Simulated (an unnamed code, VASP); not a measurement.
Two plane-wave programs on Sn

POSCAR

```
Sn
1.0
   -2.8960383485      2.8960383485      1.5513229292
    2.8960383485     -2.8960383485      1.5513229292
    2.8960383485      2.8960383485     -1.5513229292
Sn
2
Direct
    0.7500000000      0.2500000000      0.5000000000
    0.0000000000      0.0000000000      0.0000000000
```

The input INCAR.step1:

```
ALGO     = Normal         # electronic algorithm
EDIFF    = 1E-4           # SCF threshold, eV
ENCUT    = 520            # plane-wave cutoff, eV
GGA      = PE             # functional
ISMEAR   = 0              # smearing method
LASPH    = True           # aspherical terms in the spheres
LCHARG   = False          # write CHGCAR
LREAL    = False          # projectors in reciprocal space
LWAVE    = True           # write WAVECAR
NBANDS   = 21             # bands
NELM     = 100            # most SCF steps
PREC     = Accurate       # precision mode
SIGMA    = 0.15           # smearing width, eV
```

Contents of INCAR.step2:

```
ALGO     = Normal         # electronic algorithm
EDIFF    = 1E-6           # SCF threshold, eV
ENCUT    = 520            # plane-wave cutoff, eV
ISIF     = 2              # what is computed and relaxed
ISMEAR   = 0              # smearing method
ISTART   = 1            
LASPH    = True           # aspherical terms in the spheres
LCHARG   = True           # write CHGCAR
LELF     = True           # ELF
LMIXTAU  = True         
LREAL    = False          # projectors in reciprocal space
LVHAR    = True         
LWAVE    = False          # write WAVECAR
METAGGA  = R2SCAN         # meta-GGA
NBANDS   = 21             # bands
NELM     = 100            # most SCF steps
PREC     = Accurate       # precision mode
SIGMA    = 0.15           # smearing width, eV
```

KPOINTS

```
k-points
0
Gamma
  16 16 16
```

Input for the unnamed code:

```yaml
crystal:
  lattice:
    - [-2.8960383485, 2.8960383485, 1.5513229292]
    - [2.8960383485, -2.8960383485, 1.5513229292]
    - [2.8960383485, 2.8960383485, -1.5513229292]
  atoms:
    - { symbol: Sn, position: [0.75, 0.25, 0.5] }
    - { symbol: Sn, position: [0.0, 0.0, 0.0] }
basis:
  ecutwfc: 500
kpoints:
  mp_grid: { grid: [16, 16, 16] }
hamiltonian:
  xc: r2scan
scf:
  occupations: { method: gaussian, width: 0.15 }
output:
  forces: true
  stress: true
  eigenvalues: true
```

Change from the starting cell: strain -0.015 along x and y, -0.030 along z, atoms carried along.

Alike in both runs: task single point; functional r2SCAN; k mesh 16 × 16 × 16; occupations gaussian, width 0.15 eV; no spin polarisation.

```csv
,VASP,unnamed code
version,VASP 6.6.1,unnamed code
potentials or method,"VASP PAW PBE potentials, release 64 (Sn_d)","scalar-relativistic, plane waves, PAW"
plane-wave cutoff (eV),520,500
valence electrons in the cell,28,28
```

|  | VASP | unnamed code | unnamed code less VASP |
| --- | --- | --- | --- |
| gap on the k mesh at the Fermi level (eV) | none | none | - |
| pressure (GPa) | 3.6 | 3.6 | +0.01 |
| traceless stress, the component that is largest in VASP (GPa) | 0.54 | 0.53 | -0.003 |

VASP's potentials were made for PBE, not for r2SCAN. A gap of «none» marks a metal or a gap that the smearing closes.

Time and hardware:

- unnamed code: 55 s of wall time on 1 thread of an Intel Xeon at 2.5 GHz (Skylake/Cascade Lake), started by `dft run input.yaml --threads 1 --pin off --max-ram 2560MiB --backend cpu --events-out ev --progress --plain --runs-dir out`.

Each run was timed once on a host shared with other jobs, which can slow it. A time includes anything else that the run computed. The unnamed code was a development build.
